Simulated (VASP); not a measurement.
# CsSe2I6 (Fm-3m) in VASP: further runs

CsSe2I6 is run at these levels: PBE; tasks: single point.

Everything below comes from runs of VASP 6.6.1. Logs are shortened: lines on timing, memory, paths and dates and some standing lists are left out, and cuts for length are marked.

## Step 1: The cell of the first run

Symmetry: Fm-3m, No. 225, cubic system. Conventional cell: a = 11.441 Å, b = 11.441 Å, c = 11.441 Å, α = 90.00°, β = 90.00°, γ = 90.00°. Within 3.7 Å of Cs (site symmetry m-3m) lie 6 I at 2.78 Å. Se (site symmetry -43m) has 12 I at 4.05 Å and 4 Cs at 4.95 Å within 5.3 Å. I (site symmetry 4mm) has 1 Cs at 2.78 Å within 3.7 Å.

The cell was generated, and may not be a known phase.

## Step 2: Single point, PBE

File INCAR:

```
SYSTEM = CsSe2I6
  ALGO = Normal
  EDIFF = 1E-6
  ENCUT = 500
  GGA = PE
  GGA_COMPAT = .False.
  ISIF = 2
  ISMEAR = 0
  LASPH = .True.
  LCHARG = .False.
  LREAL = .False.
  LWAVE = .False.
  NBANDS = 42
  NELM = 120
  PREC = Accurate
  SIGMA = 0.1
```

File KPOINTS:

```
k-points
0
Gamma
  4 4 4
  0 0 0
```

File POSCAR:

```
CsSe2I6
1.0
    0.0000000000      5.7205774400      5.7205774400
    5.7205774400      0.0000000000      5.7205774400
    5.7205774400      5.7205774400      0.0000000000
Cs Se I
1 2 6
Direct
    0.0000000000      0.0000000000      0.0000000000
    0.2500000000      0.2500000000      0.2500000000
    0.7500000000      0.7500000000      0.7500000000
    0.2432199900      0.7567800100      0.2432199900
    0.7567800100      0.2432199900      0.7567800100
    0.7567800100      0.2432199900      0.2432199900
    0.7567800100      0.7567800100      0.2432199900
    0.2432199900      0.7567800100      0.7567800100
    0.2432199900      0.2432199900      0.7567800100
```

Potentials or basis: VASP PAW PBE potentials, release 64 (Cs_sv, Se, I).

On the command line:

```console
$ cat potpaw_PBE.64/Cs_sv/POTCAR potpaw_PBE.64/Se/POTCAR potpaw_PBE.64/I/POTCAR > POTCAR
$ mpirun -np 1 vasp_std > vasp.out
```

OUTCAR:

```text
SYSTEM = CsSe2I6
   EDIFF = 1E-6
   ENCUT = 500
   GGA = PE
   ISIF = 2
   ISMEAR = 0
   LASPH = .True.
   LREAL = .False.
   NELM = 120
   PREC = Accurate

 ion  position               nearest neighbor table
   1  0.000  0.000  0.000-   4 2.78   5 2.78   6 2.78   7 2.78   8 2.78   9 2.78
   2  0.250  0.250  0.250-
   3  0.750  0.750  0.750-
   4  0.243  0.757  0.243-   1 2.78
   5  0.757  0.243  0.757-   1 2.78
   6  0.757  0.243  0.243-   1 2.78
   7  0.757  0.757  0.243-   1 2.78
   8  0.243  0.757  0.757-   1 2.78
   9  0.243  0.243  0.757-   1 2.78

  LATTYP: Found a face centered cubic cell.
 ALAT       =    11.4411548800

  Lattice vectors:

 A1 = (   0.0000000000,   5.7205774400,   5.7205774400)
 A2 = (   5.7205774400,   0.0000000000,   5.7205774400)
 A3 = (   5.7205774400,   5.7205774400,   0.0000000000)

Analysis of symmetry for initial positions (statically):
=====================================================================
 Subroutine PRICEL returns:
 Original cell was already a primitive cell.

 Routine SETGRP: Setting up the symmetry group for a
 face centered cubic supercell.

 Subroutine GETGRP returns: Found 48 space group operations
 (whereof 48 operations were pure point group operations)
 out of a pool of 48 trial point group operations.

The static configuration has the point symmetry O_h .

Analysis of symmetry for dynamics (positions and initial velocities):
=====================================================================
 Subroutine PRICEL returns:
 Original cell was already a primitive cell.

 Routine SETGRP: Setting up the symmetry group for a
 face centered cubic supercell.

 Subroutine GETGRP returns: Found 48 space group operations
 (whereof 48 operations were pure point group operations)
 out of a pool of 48 trial point group operations.

The dynamic configuration has the point symmetry O_h .

 Subroutine INISYM returns: Found 48 space group operations
 (whereof 48 operations are pure point group operations),
 and found     1 'primitive' translations

----------------------------------------------------------------------------------------

                                     Primitive cell

  volume of cell :     374.4119

  direct lattice vectors                    reciprocal lattice vectors
     0.000000000  5.720577440  5.720577440    -0.087403764  0.087403764  0.087403764
     5.720577440  0.000000000  5.720577440     0.087403764 -0.087403764  0.087403764
     5.720577440  5.720577440  0.000000000     0.087403764  0.087403764 -0.087403764

  length of vectors
     8.090118200  8.090118200  8.090118200     0.151387760  0.151387760  0.151387760

  position of ions in fractional coordinates (direct lattice)
     0.000000000  0.000000000  0.000000000
     0.250000000  0.250000000  0.250000000
     0.750000000  0.750000000  0.750000000
     0.243219990  0.756780010  0.243219990
     0.756780010  0.243219990  0.756780010
     0.756780010  0.243219990  0.243219990
     0.756780010  0.756780010  0.243219990
     0.243219990  0.756780010  0.756780010
     0.243219990  0.243219990  0.756780010

  ion indices of the primitive-cell ions
   primitive index   ion index
                 1           1
                 2           2
                 3           3
                 4           4
                 5           5
                 6           6
                 7           7
                 8           8
                 9           9

----------------------------------------------------------------------------------------

 KPOINTS: k-points

Automatic generation of k-mesh.
 Grid dimensions read from file:
 generate k-points for:    4    4    4

 Generating k-lattice:

  Cartesian coordinates                     Fractional coordinates (reciprocal lattice)
    -0.021850941  0.021850941  0.021850941     0.250000000  0.000000000  0.000000000
     0.021850941 -0.021850941  0.021850941     0.000000000  0.250000000  0.000000000
     0.021850941  0.021850941 -0.021850941     0.000000000  0.000000000  0.250000000

  Length of vectors
     0.037846940  0.037846940  0.037846940

  Shift w.r.t. Gamma in fractional coordinates (k-lattice)
     0.000000000  0.000000000  0.000000000

 Subroutine IBZKPT returns following result:
 ===========================================

 Found      8 irreducible k-points:

 Following reciprocal coordinates:
            Coordinates               Weight
  0.000000  0.000000  0.000000      1.000000
  0.250000  0.000000  0.000000      8.000000
  0.500000  0.000000  0.000000      4.000000
  0.250000  0.250000  0.000000      6.000000
  0.500000  0.250000  0.000000     24.000000
 -0.250000  0.250000  0.000000     12.000000
  0.500000  0.500000  0.000000      3.000000
 -0.250000  0.500000  0.250000      6.000000
   k-points           NKPTS =      8   k-points in BZ     NKDIM =      8   number of bands    NBANDS=     42
   number of dos      NEDOS =    301   number of ions     NIONS =      9
   total plane-waves  NPLWV = 216000
   dimension x,y,z NGX =    60 NGY =   60 NGZ =   60
   dimension x,y,z NGXF=   120 NGYF=  120 NGZF=  120
   ions per type =               1   2   6
   NGX,Y,Z   is equivalent  to a cutoff of  12.33, 12.33, 12.33 a.u.
   NGXF,Y,Z  is equivalent  to a cutoff of  24.66, 24.66, 24.66 a.u.
 SYSTEM =  CsSe2I6
   PREC   = accura    normal or accurate (medium, high low for compatibility)
   ISTART =      0    job   : 0-new  1-cont  2-samecut
   ICHARG =      2    charge: 1-file 2-atom 10-const
   ISPIN  =      1    spin polarized calculation?
   LNONCOLLINEAR =      F non collinear calculations
   LSORBIT =      F    spin-orbit coupling
   LASPH  =      T    aspherical Exc in radial PAW
   ENCUT  =  500.0 eV  36.75 Ry    6.06 a.u.  14.75 14.75 14.75*2*pi/ulx,y,z
   NELM   =    120;   NELMIN=  2; NELMDL= -5     # of ELM steps
   EDIFF  = 0.1E-05   stopping-criterion for ELM
   LREAL  =      F    real-space projection
   EDIFFG = 0.1E-04   stopping-criterion for IOM
   NSW    =      0    number of steps for IOM
   IBRION =     -1    ionic relax: 0-MD 1-quasi-New 2-CG
   NFREE  =      0    steps in history (QN), initial steepest desc. (CG)
   ISIF   =      2    stress and relaxation
   ISYM   =      2    0-nonsym 1-usesym 2-fastsym
   POTIM  = 0.5000    time-step for ionic-motion
   TEBEG  =    0.0;   TEEND  =   0.0 temperature during run
   PSTRESS=    0.0 pullay stress
   NELECT =      63.0000    total number of electrons
   NUPDOWN=      -1.0000    fix difference up-down
   EMIN   =  10.00;   EMAX   =-10.00  energy-range for DOS
   EFERMI =   0.00;   METHOD = LEGACY
   ISMEAR =     0;   SIGMA  =   0.10  broadening in eV -4-tet -1-fermi 0-gaus
   EFERMI_NEDOS =   21; number of points for ismear=-14 and -15
   IALGO  =     38    algorithm
   IMIX   =      4    mixing-type and parameters
     AMIX     =   0.40;   BMIX     =  1.00
     AMIX_MAG =   1.60;   BMIX_MAG =  1.00
  volume/ion in A,a.u.               =      41.60       280.74
  Fermi-wavevector in a.u.,A,eV,Ry     =   0.903799  1.707932 11.113953  0.816852
  Thomas-Fermi vector in A             =   2.027168
   LORBIT       =      0    0 simple, 1 ext, 2 COOP (PROOUT), +10 PAW based schemes
   GGA     = PE    functional components
   LHFCALC =     F    Hartree Fock is set to
   AEXX    =    0.0000 exact exchange contribution
   IVDW    =     0    specifies the selected vdW correction
   LEPSILON=     F    determine dielectric tensor
   LRPA    =     F    only Hartree local field effects (RPA)
 non-spin polarized calculation
 Gauss-broadening in eV      SIGMA  =   0.10
  energy-cutoff  :      500.00
  volume of cell :      374.41
 maximum number of plane-waves:      9558
 NGX is ok and might be reduce to    60

 number of electron      63.0000005 magnetization

 Free energy of the ion-electron system (eV)
  ---------------------------------------------------
  ext. energy  EPLUGINS =         0.00000000
  ---------------------------------------------------
  free energy    TOTEN  =        -5.83655043 eV

  energy without entropy =       -5.70496738  energy(sigma->0) =       -5.77075890

 E-fermi :   1.6271     XC(G=0):  -8.0066

 val. band max:        1.6263449290   @ k =   0.0000   0.0000   0.0000
 cond. band min:       1.6272166057   @ k =   0.5000   0.5000   0.0000
 fundamental gap:      0.0008716766
 Fermi energy:         1.6270797556

 k-point     1 :       0.0000    0.0000    0.0000
  band No.  band energies     occupation
      1     -20.3901      2.00000
      2     -11.0701      2.00000
      3     -11.0701      2.00000
      4     -11.0701      2.00000
      5     -10.4699      2.00000
      6     -10.1678      2.00000
[... 34 lines left out ...]
     41       7.3514      0.00000
     42       7.3514      0.00000

 k-point     2 :       0.2500    0.0000    0.0000
  band No.  band energies     occupation
      1     -20.3900      2.00000
      2     -11.1383      2.00000
      3     -11.0516      2.00000
      4     -11.0516      2.00000
      5     -10.3468      2.00000
      6     -10.2063      2.00000
[... 34 lines left out ...]
     41       7.8409      0.00000
     42       7.8583      0.00000

 k-point     3 :       0.5000    0.0000    0.0000
  band No.  band energies     occupation
      1     -20.3899      2.00000
      2     -11.1914      2.00000
      3     -11.0316      2.00000
      4     -11.0316      2.00000
      5     -10.2459      2.00000
      6     -10.2459      2.00000
[... 34 lines left out ...]
     41       8.3876      0.00000
     42       8.3932      0.00000

 k-point     4 :       0.2500    0.2500    0.0000
  band No.  band energies     occupation
      1     -20.3899      2.00000
      2     -11.1012      2.00000
      3     -11.0752      2.00000
      4     -11.0752      2.00000
      5     -10.3256      2.00000
      6     -10.2507      2.00000
[... 34 lines left out ...]
     41       7.8742      0.00000
     42       8.0507      0.00000

 k-point     5 :       0.5000    0.2500    0.0000
  band No.  band energies     occupation
      1     -20.3898      2.00000
      2     -11.1452      2.00000
      3     -11.0657      2.00000
      4     -11.0570      2.00000
      5     -10.3228      2.00000
      6     -10.2029      2.00000
[... 34 lines left out ...]
     41       8.5623      0.00000
     42       8.5859      0.00000

 k-point     6 :      -0.2500    0.2500    0.0000
  band No.  band energies     occupation
      1     -20.3899      2.00000
      2     -11.1478      2.00000
      3     -11.0841      2.00000
      4     -11.0317      2.00000
      5     -10.2458      2.00000
      6     -10.2438      2.00000
[... 34 lines left out ...]
     41       8.4197      0.00000
     42       8.4757      0.00000

 k-point     7 :       0.5000    0.5000    0.0000
  band No.  band energies     occupation
      1     -20.3898      2.00000
      2     -11.1052      2.00000
      3     -11.0803      2.00000
      4     -11.0803      2.00000
      5     -10.4093      2.00000
      6     -10.1617      2.00000
[... 34 lines left out ...]
     41       8.6121      0.00000
     42       8.9263      0.00000

 k-point     8 :      -0.2500    0.5000    0.2500
  band No.  band energies     occupation
      1     -20.3898      2.00000
      2     -11.0928      2.00000
      3     -11.0928      2.00000
      4     -11.0912      2.00000
      5     -10.3198      2.00000
      6     -10.2343      2.00000
[... 34 lines left out ...]
     41       8.9203      0.00000
     42       9.0254      0.00000

------------------------ aborting loop because EDIFF is reached ----------------------------------------

  FORCE on cell =-STRESS in cart. coord.  units (eV):
  Direction    XX          YY          ZZ          XY          YZ          ZX
  --------------------------------------------------------------------------------------
  -------------------------------------------------------------------------------------
  Total       11.8743745     11.8743745     11.8743745     -0.0000000      0.0000000      0.0000000
  in kB       50.8126357     50.8126357     50.8126357     -0.0000000      0.0000000      0.0000000
  external PRESSURE =      50.8126357 kB  Pullay stress =       0.0000000 kB

 VOLUME and BASIS-vectors are now :
 -----------------------------------------------------------------------------
  energy-cutoff  :      500.00
  volume of cell :      374.41
      direct lattice vectors                 reciprocal lattice vectors
     0.000000000  5.720577440  5.720577440    -0.087403764  0.087403764  0.087403764
     5.720577440  0.000000000  5.720577440     0.087403764 -0.087403764  0.087403764
     5.720577440  5.720577440  0.000000000     0.087403764  0.087403764 -0.087403764

 POSITION                                       TOTAL-FORCE (eV/Angst)
 -----------------------------------------------------------------------------------
      0.00000      0.00000      0.00000        -0.000000      0.000000      0.000000
      2.86029      2.86029      2.86029        -0.000000      0.000000      0.000000
      8.58087      8.58087      8.58087         0.000000      0.000000     -0.000000
      5.72058      2.78272      5.72058        -0.000000      3.265843      0.000000
      5.72058      8.65844      5.72058        -0.000000     -3.265843      0.000000
      2.78272      5.72058      5.72058         3.265843      0.000000      0.000000
      5.72058      5.72058      8.65844        -0.000000      0.000000     -3.265843
      8.65844      5.72058      5.72058        -3.265843      0.000000      0.000000
      5.72058      5.72058      2.78272        -0.000000      0.000000      3.265843
 -----------------------------------------------------------------------------------
    total drift:                               -0.000000      0.000000     -0.000000

  FREE ENERGIE OF THE ION-ELECTRON SYSTEM (eV)
  ---------------------------------------------------
  free  energy   TOTEN  =        -5.8365504284 eV

  energy  without entropy=       -5.7049673751  energy(sigma->0) =       -5.77075890
```

Run time: 98 s. Hardware: 1 thread of Intel Xeon Platinum 8375C at 2.90GHz (Ice Lake), shared host; peak memory 0.53 GiB.

What came out:

| Property | Result |
| --- | --- |
| Free energy | -5.8366 eV |
| Pressure | 5.1 GPa |
| Largest force | 3.266 eV/Å |
| Band gap on the k mesh | zero (an odd number of electrons rules out a gap without spin polarisation) |

Forces on the atoms (eV/Å):
```
Cs   0.000  0.000  0.000
Se   0.000  0.000  0.000
Se   0.000  0.000  0.000
I    0.000  3.266  0.000
I    0.000 -3.266  0.000
I    3.266  0.000  0.000
I    0.000  0.000 -3.266
I   -3.266  0.000  0.000
I    0.000  0.000  3.266
```

Caveat: the cell stands under pressure; spin-orbit coupling is left out, which moves the levels of the heavy elements; an odd number of electrons without spin polarisation forces a metal; a magnetic or distorted state may lie lower.

## Step 3: Single point, PBE

This run uses another cell than the first one, of 46.17 Å³/atom.

File INCAR:

```
PREC = Accurate ; ENCUT = 500
EDIFF = 1E-6 ; ISMEAR = 0
SIGMA = 0.1 ; LREAL = F
LASPH = T ; NELM = 120
ALGO = Normal ; ISIF = 2
LWAVE = F ; LCHARG = F
GGA = PE ; NBANDS = 42
GGA_COMPAT = F
```

File KPOINTS:

```
regular mesh
0
Gamma
  6 6 6
```

File POSCAR:

```
CsSe2I6
1.0
    0.0000000000      5.9226429983      5.9226429983
    5.9226429983      0.0000000000      5.9226429983
    5.9226429983      5.9226429983      0.0000000000
Cs Se I
1 2 6
Direct
    0.0000000000      0.0000000000      0.0000000000
    0.2500000000      0.2500000000      0.2500000000
    0.7500000000      0.7500000000      0.7500000000
    0.2933282156      0.7066717844      0.2933282156
    0.7066717844      0.2933282156      0.7066717844
    0.7066717844      0.2933282156      0.2933282156
    0.7066717844      0.7066717844      0.2933282156
    0.2933282156      0.7066717844      0.7066717844
    0.2933282156      0.2933282156      0.7066717844
```

Potentials or basis: VASP PAW PBE potentials, release 64 (Cs_sv, Se, I).

On the command line:

```console
$ cat potpaw_PBE.64/Cs_sv/POTCAR potpaw_PBE.64/Se/POTCAR potpaw_PBE.64/I/POTCAR > POTCAR
$ mpirun -np 1 vasp_std > vasp.out
```

Run time: 4.1 min. Hardware: 1 thread of Intel Xeon Platinum 8375C at 2.90GHz (Ice Lake), shared host; peak memory 0.7 GiB.

It converged, with:

```
Free energy            : -11.1696 eV
Pressure               : 0.0 GPa
Largest force          : 0.004 eV/Å
Band gap on the k mesh : zero (an odd number of electrons rules out a gap without spin polarisation)
```

Forces in eV/Å, atoms in the order of the input:
```
Cs   0.000  0.000  0.000
Se   0.000  0.000  0.000
Se   0.000  0.000  0.000
I    0.000  0.004  0.000
I    0.000 -0.004  0.000
I    0.004  0.000  0.000
I    0.000  0.000 -0.004
I   -0.004  0.000  0.000
I    0.000  0.000  0.004
```

Levels at points of the mesh, in eV from the Fermi level:
```csv
k point,band 27,band 28,band 29,band 30,band 31,band 32,band 33,band 34,band 35,band 36
"(0.00, 0.00, 0.00)",-0.45,-0.03,-0.03,-0.03,0.09,0.09,0.09,0.37,0.37,0.37
"(0.50, 0.00, 0.00)",-0.50,-0.47,-0.26,-0.06,0.03,0.03,0.17,0.17,0.26,0.26
"(0.50, 0.50, 0.00)",-0.53,-0.47,-0.46,-0.40,-0.33,0.06,0.06,0.08,0.34,0.34
```

Caveat: spin-orbit coupling is left out, which moves the levels of the heavy elements; an odd number of electrons without spin polarisation forces a metal; a magnetic or distorted state may lie lower.
